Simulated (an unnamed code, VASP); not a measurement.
# Cs: VASP beside the unnamed code

```
Cs
1.0
    -3.02250    2.68247    3.02250
     3.02250   -2.68247    3.02250
     3.02250    2.68247   -3.02250
Cs
1
Direct
  0.00000 0.00000 0.00000
```

Change from the starting cell: strain -0.1125 x Voigt [0, 1, 0, 0, 0, 0], atoms carried along.

Alike in both runs: task single point; functional PBE; k mesh 12 × 12 × 12; occupations gaussian, width 0.15 eV; no spin polarisation.

|  | VASP | unnamed code |
| --- | --- | --- |
| version | VASP 6.6.1 | unnamed code |
| potentials or method | VASP PAW PBE potentials, release 64 (Cs_sv) | scalar-relativistic, plane waves, PAW |
| plane-wave cutoff (eV) | 520 | 420 |
| valence electrons in the cell | 9 | 9 |

```tsv
	VASP	unnamed code	unnamed code less VASP
gap on the k mesh at the Fermi level (eV)	none	none	-
pressure (GPa)	0.5	0.5	+0.01
traceless stress, the component that is largest in VASP (GPa)	0.10	0.10	0.000
```

A gap of «none» marks a metal or a gap that the smearing closes.

Neither program's run includes spin-orbit coupling.
